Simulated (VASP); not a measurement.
Wanted: the native input for a VASP 6.6.1 run.

| Quantity | Value |
| --- | --- |
| Task | single point |
| Functional | PBE |
| Potentials or basis | VASP PAW PBE potentials, release 64 (Mg, C) |
| Cutoff | 520 eV |
| k mesh | 6 × 6 × 1 |
| Occupations | gaussian, width 0.1 eV |
| Spin | no spin polarisation |
| Dipole correction | yes |
| Further INCAR settings | ALGO = Normal; EDIFF = 1e-06; NBANDS = 11; NELMDL = -8 |

The structure of Mg2C lies in POSCAR:

```
Mg2C
1.0
    3.5483990182      0.0000000000      0.0000000000
   -1.7741995091      3.0730036925      0.0000000000
    0.0000000000      0.0000000000     28.0296612000
Mg C
2 1
Direct
    0.3333333333      0.6666666667      0.2715479518
    0.6666666667      0.3333333333      0.3349524222
    0.0000000000      0.0000000000      0.3032501870
```

The cell was generated, and may not be a known phase.

These files were run (other wordings do the same):

INCAR

```
SYSTEM = Mg2C
ALGO = Normal ; DIPOL = 0.5 0.5 0.303
EDIFF = 1E-6 ; ENCUT = 520
GGA = PE ; GGA_COMPAT = .FALSE.
IDIPOL = 3 ; ISIF = 2
ISMEAR = 0 ; LASPH = .TRUE.
LCHARG = .FALSE. ; LDIPOL = .TRUE.
LREAL = .FALSE. ; LWAVE = .FALSE.
NBANDS = 11 ; NELM = 120
NELMDL = -8 ; PREC = Accurate
SIGMA = 0.1
```

KPOINTS

```
k-points
0
G
  6 6 1
  0 0 0
```

Potentials or basis: VASP PAW PBE potentials, release 64 (Mg, C).

Launch:

```sh
$ cat potpaw_PBE.64/Mg/POTCAR potpaw_PBE.64/C/POTCAR > POTCAR
$ mpirun -np 1 vasp_std > vasp.out
```

It gave:

| Quantity | Value |
| --- | --- |
| Largest force | 0.015 eV/Å |
| Band gap on the k mesh | zero (bands 4 and 5 overlap by 0.10 eV) |

Wall time 55 s on 1 thread of Intel Xeon 8481C (shared host), peak memory 0.4 GiB.
